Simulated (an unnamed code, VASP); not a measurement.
**One calculation of ZnGeO2, two programs**

```
Zn Ge O
1.0
     2.42403    1.39952    2.61777
    -2.42403    1.39952    2.61777
     0.00000   -2.79903    2.61777
Zn Ge O
1 1 2
Cartesian
  0.0000 0.0000 0.0000
  0.0000 0.0000 3.9267
  0.0000 0.0000 6.0305
  0.0000 0.0000 1.8228
```

Alike in both runs: functional PBE; k mesh 6 × 6 × 6; occupations gaussian, width 0.1 eV; no spin polarisation.

The unnamed code relaxed the structure, and its values are those at the end. VASP's run is a single point on that final structure, the one shown.

```csv
,VASP,unnamed code
version,VASP 6.6.1,unnamed code
potentials or method,"VASP PAW PBE potentials, release 64 (Zn, Ge_d, O)","scalar-relativistic, plane waves, PAW"
plane-wave cutoff (eV),520,420
valence electrons in the cell,38,38
```

|  | VASP | unnamed code | unnamed code less VASP |
| --- | --- | --- | --- |
| gap on the k mesh at the Fermi level (eV) | 1.55 | 1.56 | +0.009 |
| least direct gap on the mesh (eV) | 2.07 | 2.07 | +0.005 |
| pressure (GPa) | 0.7 | 0.1 | -0.65 |
| rms of the force components (eV/Å) | 0.055 | 0.003 | -0.0520 |

Run times:

|  | unnamed code | VASP |
| --- | --- | --- |
| wall time | 79 s | not given |
| run on | 1 thread | 1 core |
| processor | AMD EPYC (Zen 3) | Intel Xeon 6975P-C (Granite Rapids) |
| launch command | `dft run input.yaml --threads 1 --pin off --max-ram 2560MiB --backend cpu --events-out ev --progress --plain --runs-dir out` | `mpirun -np 1 vasp_std > vasp.out` |

Each run was timed once on a host shared with other jobs, which can slow it. The unnamed code's time covers its whole relaxation, of 18 steps. The unnamed code was a development build.
